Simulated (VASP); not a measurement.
A run of VASP 6.6.1 is set up as follows.

Contents of POSCAR:

```
Ag
1.0
    0.0000000000      2.0431000000      2.1043930000
    2.0431000000      0.0000000000      2.1043930000
    2.0431000000      2.0431000000      0.0000000000
Ag
1
Direct
    0.0000000000      0.0000000000      0.0000000000
```

The input INCAR.step1:

```
PREC = Accurate ; ENCUT = 520
ISMEAR = 0 ; SIGMA = 0.15
LREAL = False ; LASPH = True
NELM = 80 ; NBANDS = 12
GGA = PE ; ALGO = Normal
EDIFF = 1E-4 ; LWAVE = True
LCHARG = False
```

Contents of INCAR.step2:

```
PREC = Accurate ; ENCUT = 520
EDIFF = 1E-6 ; ISMEAR = 0
SIGMA = 0.15 ; LREAL = False
LASPH = True ; NELM = 80
ALGO = Normal ; ISIF = 2
LWAVE = False ; LCHARG = False
METAGGA = R2SCAN ; LMIXTAU = True
NBANDS = 12 ; ISTART = 1
```

File KPOINTS:

```
Automatic mesh
0
Gamma
  20 20 20
```

Potentials or basis: VASP PAW PBE potentials, release 64 (Ag).

Launch:

```sh
$ cat potpaw_PBE.64/Ag/POTCAR > POTCAR
$ cp INCAR.step1 INCAR
$ mpirun -np 1 vasp_std > vasp.out
$ cp INCAR.step2 INCAR
$ mpirun -np 1 vasp_std > vasp.out
```

**Question.** What does it give for the pressure?

**Answer.** -1.5 GPa.

**Question.** Estimate the band gap on the k mesh.

**Answer.** Zero (an odd number of electrons rules out a gap without spin polarisation).

Stress tensor (GPa, compression positive):
```
-1.10  0.00  0.00
 0.00 -1.10  0.00
 0.00  0.00 -2.26
```

Caveat: the cell differs from its parent crystal (strain +0.000 along x and y, +0.030 along z); the PAW data sets were made with another functional, which shifts forces and pressure a little.

Time and hardware: a run of the r2SCAN single point behind this took 2.1 min (wall time) on one MPI rank of Intel Xeon 6975P-C (Granite Rapids). The host was shared, so the time is rough.
